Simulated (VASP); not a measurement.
# BP in VASP: single point with PBE

Aim: the single point of BP with PBE.

All numbers are computed with VASP 6.6.1; they aren't measurements. Logs are shortened: lines on timing, memory, paths and dates and some standing lists are left out, and cuts for length are marked.

**1. The cell of the first run**

The cell holds a slab with vacuum, 2 atoms: a = 3.277 Å, b = 3.277 Å, c = 21.720 Å, α = 90.00°, β = 90.00°, γ = 120.00°.

**2. Single point, PBE**

INCAR reads:

```
SYSTEM = BP
PREC = Accurate
ENCUT = 420
EDIFF = 1E-6
ISMEAR = 0
SIGMA = 0.04
LREAL = .False.
LASPH = .True.
NELM = 120
ALGO = Normal
ISIF = 2
LWAVE = .False.
LCHARG = .False.
LDIPOL = .True.
IDIPOL = 3
DIPOL = 0.5 0.5 0.666
GGA = PE
NBANDS = 11
GGA_COMPAT = .False.
NELMDL = -8
```

KPOINTS reads:

```
regular mesh
0
Gamma
  12 12 1
  0 0 0
```

POSCAR reads:

```
BP
1.0
    3.2774001020      0.0000000000      0.0000000000
   -1.6387000510      2.8383117467      0.0000000000
    0.0000000000      0.0000000000     21.7200000000
B P
1 1
Direct
    0.3333333333      0.6666666667      0.6661317426
    0.0000000000      0.0000000000      0.6659574428
```

Potentials or basis: VASP PAW PBE potentials, release 64 (B, P).

Launch:

```bash
> cat potpaw_PBE.64/B/POTCAR potpaw_PBE.64/P/POTCAR > POTCAR
> mpirun -np 1 vasp_std > vasp.out
```

OUTCAR:

```text
SYSTEM = BP
   PREC = Accurate
   ENCUT = 420
   EDIFF = 1E-6
   ISMEAR = 0
   LREAL = .False.
   LASPH = .True.
   NELM = 120
   ISIF = 2
   GGA = PE
   NELMDL = -8

 ion  position               nearest neighbor table
   1  0.333  0.667  0.666-   2 1.89   2 1.89   2 1.89
   2  0.000  0.000  0.666-   1 1.89   1 1.89   1 1.89

  LATTYP: Found a hexagonal cell.
 ALAT       =     3.2774001020
 C/A-ratio  =     6.6272042851

  Lattice vectors:

 A1 = (   3.2774001020,   0.0000000000,   0.0000000000)
 A2 = (  -1.6387000510,   2.8383117467,   0.0000000000)
 A3 = (   0.0000000000,   0.0000000000,  21.7200000000)

Analysis of symmetry for initial positions (statically):
=====================================================================
 Subroutine PRICEL returns:
 Original cell was already a primitive cell.

 Routine SETGRP: Setting up the symmetry group for a
 hexagonal supercell.

 Subroutine GETGRP returns: Found  6 space group operations
 (whereof  6 operations were pure point group operations)
 out of a pool of 24 trial point group operations.

The static configuration has the point symmetry C_3v.

Analysis of symmetry for dynamics (positions and initial velocities):
=====================================================================
 Subroutine PRICEL returns:
 Original cell was already a primitive cell.

 Routine SETGRP: Setting up the symmetry group for a
 hexagonal supercell.

 Subroutine GETGRP returns: Found  6 space group operations
 (whereof  6 operations were pure point group operations)
 out of a pool of 24 trial point group operations.

The dynamic configuration has the point symmetry C_3v.

 Subroutine INISYM returns: Found  6 space group operations
 (whereof  6 operations are pure point group operations),
 and found     1 'primitive' translations

----------------------------------------------------------------------------------------

                                     Primitive cell

  volume of cell :     202.0456

  direct lattice vectors                    reciprocal lattice vectors
     3.277400102  0.000000000  0.000000000     0.305119903  0.176161058  0.000000000
    -1.638700051  2.838311747  0.000000000     0.000000000  0.352322116  0.000000000
     0.000000000  0.000000000 21.720000000     0.000000000  0.000000000  0.046040516

  length of vectors
     3.277400102  3.277400102 21.720000000     0.352322116  0.352322116  0.046040516

  position of ions in fractional coordinates (direct lattice)
     0.333333333  0.666666667  0.666131743
     0.000000000  0.000000000  0.665957443

  ion indices of the primitive-cell ions
   primitive index   ion index
                 1           1
                 2           2

----------------------------------------------------------------------------------------

 KPOINTS: regular mesh

Automatic generation of k-mesh.
 Grid dimensions read from file:
 generate k-points for:   12   12    1

 Generating k-lattice:

  Cartesian coordinates                     Fractional coordinates (reciprocal lattice)
     0.025426659  0.014680088  0.000000000     0.083333333  0.000000000  0.000000000
     0.000000000  0.029360176  0.000000000     0.000000000  0.083333333  0.000000000
     0.000000000  0.000000000  0.046040516     0.000000000  0.000000000  1.000000000

  Length of vectors
     0.029360176  0.029360176  0.046040516

  Shift w.r.t. Gamma in fractional coordinates (k-lattice)
     0.000000000  0.000000000  0.000000000

 Subroutine IBZKPT returns following result:
 ===========================================

 Found     19 irreducible k-points:

 Following reciprocal coordinates:
            Coordinates               Weight
  0.000000  0.000000  0.000000      1.000000
  0.083333  0.000000  0.000000      6.000000
  0.166667  0.000000  0.000000      6.000000
  0.250000  0.000000  0.000000      6.000000
  0.333333  0.000000  0.000000      6.000000
  0.416667  0.000000  0.000000      6.000000
[... 11 lines left out ...]
  0.333333  0.250000  0.000000     12.000000
  0.333333  0.333333  0.000000      2.000000
   k-points           NKPTS =     19   k-points in BZ     NKDIM =     19   number of bands    NBANDS=     11
   number of dos      NEDOS =    301   number of ions     NIONS =      2
   total plane-waves  NPLWV =  86400
   dimension x,y,z NGX =    24 NGY =   24 NGZ =  150
   dimension x,y,z NGXF=    48 NGYF=   48 NGZF=  300
   ions per type =               1   1
   NGX,Y,Z   is equivalent  to a cutoff of  12.17, 12.17, 11.48 a.u.
   NGXF,Y,Z  is equivalent  to a cutoff of  24.35, 24.35, 22.96 a.u.
 SYSTEM =  BP
   PREC   = accura    normal or accurate (medium, high low for compatibility)
   ISTART =      0    job   : 0-new  1-cont  2-samecut
   ICHARG =      2    charge: 1-file 2-atom 10-const
   ISPIN  =      1    spin polarized calculation?
   LNONCOLLINEAR =      F non collinear calculations
   LSORBIT =      F    spin-orbit coupling
   LASPH  =      T    aspherical Exc in radial PAW
   ENCUT  =  420.0 eV  30.87 Ry    5.56 a.u.   5.48  5.48 36.29*2*pi/ulx,y,z
   NELM   =    120;   NELMIN=  2; NELMDL= -8     # of ELM steps
   EDIFF  = 0.1E-05   stopping-criterion for ELM
   LREAL  =      F    real-space projection
   EDIFFG = 0.1E-04   stopping-criterion for IOM
   NSW    =      0    number of steps for IOM
   IBRION =     -1    ionic relax: 0-MD 1-quasi-New 2-CG
   NFREE  =      0    steps in history (QN), initial steepest desc. (CG)
   ISIF   =      2    stress and relaxation
   ISYM   =      2    0-nonsym 1-usesym 2-fastsym
   POTIM  = 0.5000    time-step for ionic-motion
   TEBEG  =    0.0;   TEEND  =   0.0 temperature during run
   PSTRESS=    0.0 pullay stress
   NELECT =       8.0000    total number of electrons
   NUPDOWN=      -1.0000    fix difference up-down
   EMIN   =  10.00;   EMAX   =-10.00  energy-range for DOS
   EFERMI =   0.00;   METHOD = LEGACY
   ISMEAR =     0;   SIGMA  =   0.04  broadening in eV -4-tet -1-fermi 0-gaus
   EFERMI_NEDOS =   21; number of points for ismear=-14 and -15
   IALGO  =     38    algorithm
   IMIX   =      4    mixing-type and parameters
     AMIX     =   0.40;   BMIX     =  1.00
     AMIX_MAG =   1.60;   BMIX_MAG =  1.00
  volume/ion in A,a.u.               =     101.02       681.74
  Fermi-wavevector in a.u.,A,eV,Ry     =   0.557984  1.054437  4.236121  0.311346
  Thomas-Fermi vector in A             =   1.592813
   LORBIT       =      0    0 simple, 1 ext, 2 COOP (PROOUT), +10 PAW based schemes
   GGA     = PE    functional components
   LHFCALC =     F    Hartree Fock is set to
   AEXX    =    0.0000 exact exchange contribution
   IVDW    =     0    specifies the selected vdW correction
   LEPSILON=     F    determine dielectric tensor
   LRPA    =     F    only Hartree local field effects (RPA)
 non-spin polarized calculation
 Gauss-broadening in eV      SIGMA  =   0.04
  energy-cutoff  :      420.00
  volume of cell :      202.05
 maximum number of plane-waves:      4033
 NGX is ok and might be reduce to    24
   NGX = 11   NGY = 11   NGZ = 73

 dipolmoment           0.000000      0.000000     -0.000001 electrons x Angstroem

 number of electron       7.9999999 magnetization

 dipolmoment           0.000000      0.000000      0.000047 electrons x Angstroem

 Free energy of the ion-electron system (eV)
  ---------------------------------------------------
  ext. energy  EPLUGINS =         0.00000000
  ---------------------------------------------------
  free energy    TOTEN  =       -12.13159454 eV

  energy without entropy =      -12.13159454  energy(sigma->0) =      -12.13159454

 E-fermi :  -3.5898     XC(G=0):  -1.9550

 val. band max:       -3.7806960471   @ k =   0.3333   0.3333   0.0000
 cond. band min:      -2.8172062859   @ k =   0.3333   0.3333   0.0000
 fundamental gap:      0.9634897613
 Fermi energy:        -3.5897733698

 k-point     1 :       0.0000    0.0000    0.0000
  band No.  band energies     occupation
      1     -17.1347      2.00000
      2      -7.6592      2.00000
      3      -5.4427      2.00000
      4      -5.4427      2.00000
      5       0.0997      0.00000
      6       0.7349      0.00000
      7       0.7349      0.00000
      8       1.1481      0.00000
      9       1.2208      0.00000
     10       1.5599      0.00000
     11       2.3458      0.00000

 k-point     2 :       0.0833    0.0000    0.0000
  band No.  band energies     occupation
      1     -17.0340      2.00000
      2      -7.5502      2.00000
      3      -5.9786      2.00000
      4      -5.6347      2.00000
      5       0.1972      0.00000
      6       0.5258      0.00000
      7       1.1433      0.00000
      8       1.3474      0.00000
      9       1.6353      0.00000
     10       1.7921      0.00000
     11       2.4728      0.00000

 k-point     3 :       0.1667    0.0000    0.0000
  band No.  band energies     occupation
      1     -16.7351      2.00000
      2      -7.2261      2.00000
      3      -7.2190      2.00000
      4      -6.0805      2.00000
      5       0.0167      0.00000
      6       0.6599      0.00000
      7       1.7240      0.00000
      8       2.0575      0.00000
      9       2.2331      0.00000
     10       2.6480      0.00000
     11       2.8820      0.00000

 k-point     4 :       0.2500    0.0000    0.0000
  band No.  band energies     occupation
      1     -16.2491      2.00000
      2      -8.6821      2.00000
      3      -6.6973      2.00000
      4      -6.5706      2.00000
      5      -0.4184      0.00000
      6       1.1548      0.00000
      7       1.2630      0.00000
      8       2.3665      0.00000
      9       2.7051      0.00000
     10       3.4930      0.00000
     11       3.7039      0.00000

 k-point     5 :       0.3333    0.0000    0.0000
  band No.  band energies     occupation
      1     -15.6067      2.00000
      2     -10.1102      2.00000
      3      -6.9765      2.00000
      4      -5.9923      2.00000
      5      -0.7887      0.00000
      6      -0.3337      0.00000
      7       2.1086      0.00000
      8       3.2402      0.00000
      9       3.6079      0.00000
     10       4.3737      0.00000
     11       4.5882      0.00000
[... 141 lines left out ...]
 k-point    16 :       0.4167    0.1667    0.0000
  band No.  band energies     occupation
      1     -14.2901      2.00000
      2     -11.6901      2.00000
      3      -8.6069      2.00000
      4      -4.4305      2.00000
      5      -2.3519      0.00000
      6       0.8223      0.00000
      7       3.7470      0.00000
      8       4.1962      0.00000
      9       5.2393      0.00000
     10       6.1699      0.00000
     11       6.4807      0.00000

 k-point    17 :       0.2500    0.2500    0.0000
  band No.  band energies     occupation
      1     -14.7002      2.00000
      2     -10.8550      2.00000
      3      -8.9413      2.00000
      4      -4.9489      2.00000
      5      -1.5680      0.00000
      6       2.1570      0.00000
      7       3.2173      0.00000
      8       3.4179      0.00000
      9       3.7895      0.00000
     10       4.8924      0.00000
     11       5.0352      0.00000

 k-point    18 :       0.3333    0.2500    0.0000
  band No.  band energies     occupation
      1     -14.1562      2.00000
      2     -11.4556      2.00000
      3      -9.3763      2.00000
      4      -4.2206      2.00000
      5      -2.4061      0.00000
      6       2.4275      0.00000
      7       3.0008      0.00000
      8       4.1243      0.00000
      9       5.0570      0.00000
     10       6.0664      0.00000
     11       6.2994      0.00000

 k-point    19 :       0.3333    0.3333    0.0000
  band No.  band energies     occupation
      1     -13.9268      2.00000
      2     -11.5371      2.00000
      3      -9.7586      2.00000
      4      -3.7807      2.00000
      5      -2.8172      0.00000
      6       2.6716      0.00000
      7       3.2702      0.00000
      8       4.5610      0.00000
      9       5.3570      0.00000
     10       6.5919      0.00000
     11       6.6231      0.00000

------------------------ aborting loop because EDIFF is reached ----------------------------------------

 vacuum level on the upper side and lower side of the slab       (xc-potential included)        -0.010        -0.011

  FORCE on cell =-STRESS in cart. coord.  units (eV):
  Direction    XX          YY          ZZ          XY          YZ          ZX
  --------------------------------------------------------------------------------------
  -------------------------------------------------------------------------------------
  Total       -1.9532032     -1.9532032     -0.0040650      0.0000000     -0.0000000      0.0000000
  in kB      -15.4884742    -15.4884742     -0.0322343      0.0000000     -0.0000000      0.0000000
  external PRESSURE =     -10.3363942 kB  Pullay stress =       0.0000000 kB

 VOLUME and BASIS-vectors are now :
 -----------------------------------------------------------------------------
  energy-cutoff  :      420.00
  volume of cell :      202.05
      direct lattice vectors                 reciprocal lattice vectors
     3.277400102  0.000000000  0.000000000     0.305119903  0.176161058  0.000000000
    -1.638700051  2.838311747  0.000000000     0.000000000  0.352322116  0.000000000
     0.000000000  0.000000000 21.720000000     0.000000000  0.000000000  0.046040516

 POSITION                                       TOTAL-FORCE (eV/Angst)
 -----------------------------------------------------------------------------------
     -0.00000      1.89221     14.46838        -0.000000      0.000000     -0.010833
      0.00000      0.00000     14.46460         0.000000     -0.000000      0.010833
 -----------------------------------------------------------------------------------
    total drift:                                0.000000     -0.000000     -0.000111

  FREE ENERGIE OF THE ION-ELECTRON SYSTEM (eV)
  ---------------------------------------------------
  free  energy   TOTEN  =       -12.1315945435 eV

  energy  without entropy=      -12.1315945435  energy(sigma->0) =      -12.13159454

 vacuum level on the upper side and lower side of the slab         1.430         1.429
```

Run time: 56 s. Hardware: 1 thread of Intel Xeon 8481C, shared host; peak memory 0.27 GiB.

What came out:

- Free energy: -12.1316 eV
- Largest force: 0.011 eV/Å
- Band gap on the k mesh: 0.96 eV

Forces on the atoms (eV/Å):
```
B    0.000  0.000 -0.011
P    0.000  0.000  0.011
```

Levels at points of the mesh, in eV from the valence-band top:
```csv
k point,band 1,band 2,band 3,band 4,band 5,band 6,band 7,band 8,band 9
"(0.00, 0.00, 0.00)",-13.35,-3.88,-1.66,-1.66,3.88,4.52,4.52,4.93,5.00
"(0.50, 0.00, 0.00)",-10.74,-8.08,-3.55,-0.97,1.52,2.67,7.80,8.72,9.21
```
